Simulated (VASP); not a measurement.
A run of VASP 6.6.1:

INCAR

```
PREC = Accurate
ENCUT = 600
EDIFF = 1E-6
ISMEAR = 0
SIGMA = 0.1
LREAL = False
LASPH = True
NELM = 60
ALGO = Normal
ISIF = 3
LWAVE = False
LCHARG = False
GGA = PE
IBRION = 2
NSW = 100
EDIFFG = -0.01
```

File KPOINTS:

```
Automatic mesh
0
Gamma
  22 22 22
```

POSCAR

```
MgB2
1.0
   -1.4140355407      1.4140355407      3.9899200962
    1.4140355407     -1.4140355407      3.9899200962
    1.4140355407      1.4140355407     -3.9899200962
Mg B
1 2
Direct
    0.0000000000      0.0000000000      0.0000000000
    0.7500000000      0.2500000000      0.5000000000
    0.2500000000      0.7500000000      0.5000000000
```

Potentials or basis: VASP PAW PBE potentials, release 64 (Mg, B).

Command:

```console
$ cat potpaw_PBE.64/Mg/POTCAR potpaw_PBE.64/B/POTCAR > POTCAR
$ mpirun -np 1 vasp_std > vasp.out
```

Hardware: 1 thread of Intel(R) Xeon(R) 6975P-C (Granite Rapids), with other jobs on the host.

Problem. Estimate the wall time of this run.

Solution. It took 4.8 min on 1 thread of Intel(R) Xeon(R) 6975P-C (Granite Rapids), with other jobs on the host, peak memory 0.48 GiB. Counts: scf iterations 30, k points 834, ion steps 5.
